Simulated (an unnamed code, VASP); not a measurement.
## Mn: VASP beside the unnamed code

INCAR

```
PREC     = Accurate       # precision mode
ENCUT    = 520            # plane-wave cutoff, eV
EDIFF    = 1E-6           # SCF threshold, eV
ISMEAR   = -1             # smearing method
SIGMA    = 0.1            # smearing width, eV
LREAL    = F              # projectors in reciprocal space
LASPH    = T              # aspherical terms in the spheres
NELM     = 60             # most SCF steps
ALGO     = Normal         # electronic algorithm
ISIF     = 2              # what is computed and relaxed
LWAVE    = F              # write WAVECAR
LCHARG   = F              # write CHGCAR
GGA      = PS             # functional
NBANDS   = 34             # bands
```

KPOINTS

```
regular mesh
0
Gamma
  16 16 5
```

POSCAR

```
Mn
1.0
    2.5495621429      0.0000000000      0.0000000000
   -1.2747810714      2.2079855843      0.0000000000
    0.0000000000      0.0000000000      8.2224599959
Mn
4
Direct
    1.0000000000      0.0000000000      1.0000000000
    1.0000000000      0.0000000000      0.5000000000
    0.3333333333      0.6666666667      0.2500000000
    0.6666666667      0.3333333333      0.7500000000
```

Input for the unnamed code:

```yaml
crystal:
  lattice:
    - [2.5495621429, 0.0, 0.0]
    - [-1.2747810714, 2.2079855843, 0.0]
    - [0.0, 0.0, 8.2224599959]
  atoms:
    - { symbol: Mn, position: [1.0, 0.0, 1.0] }
    - { symbol: Mn, position: [1.0, 0.0, 0.5] }
    - { symbol: Mn, position: [0.3333333333, 0.6666666667, 0.25] }
    - { symbol: Mn, position: [0.6666666667, 0.3333333333, 0.75] }
hamiltonian:
  xc: pbesol
  pseudopotentials:
    kind: paw
    paw:
      Mn: "pseudopotentials/Mn.paw"
basis:
  ecutwfc: 420
  fft_grid_basis: typed
kpoints:
  mp_grid: { grid: [16, 16, 5], shift: [0, 0, 0] }
magnetization:
  spin_polarized: false
scf:
  occupations: { method: fermi_dirac, width: 0.1 }
  lower_state_search: "off"
output:
  stress: true
```

Alike in both runs: task single point; functional PBEsol; k mesh 16 × 16 × 5; occupations fermi-dirac, width 0.1 eV; no spin polarisation.

|  | VASP | unnamed code |
| --- | --- | --- |
| version | VASP 6.6.1 | unnamed code |
| potentials or method | VASP PAW PBE potentials, release 64 (Mn_pv) | plane waves (420 eV) with PAW, scalar-relativistic |
| plane-wave cutoff (eV) | 520 | 420 |
| valence electrons in the cell | 52 | 60 |

VASP gave:

| Quantity | Value |
| --- | --- |
| pressure (GPa) | -27.1 |
| traceless stress, the component that is largest in VASP (GPa) | -0.18 |

**Question.** Which values does the unnamed code return?

**Answer.** Pressure (GPa): -27.2; traceless stress, the component that is largest in VASP (GPa): -0.08.

VASP's potentials were made for PBE, not for PBEsol, and the unnamed code warns of the same on its side. The functional is the same, so the differences come from potentials, cutoffs and numerics. VASP's potentials hold 52 valence electrons a cell and the unnamed code's 60, so a difference there can come from the potentials and not from the codes.

How long it took:

- unnamed code: 5.2 s of wall time on 2 threads of an Arm Neoverse V1.

Each run was timed once on a shared host, so it is rough. A time includes anything else that the run computed. The unnamed code was a development build. These times show the scale of the cost.
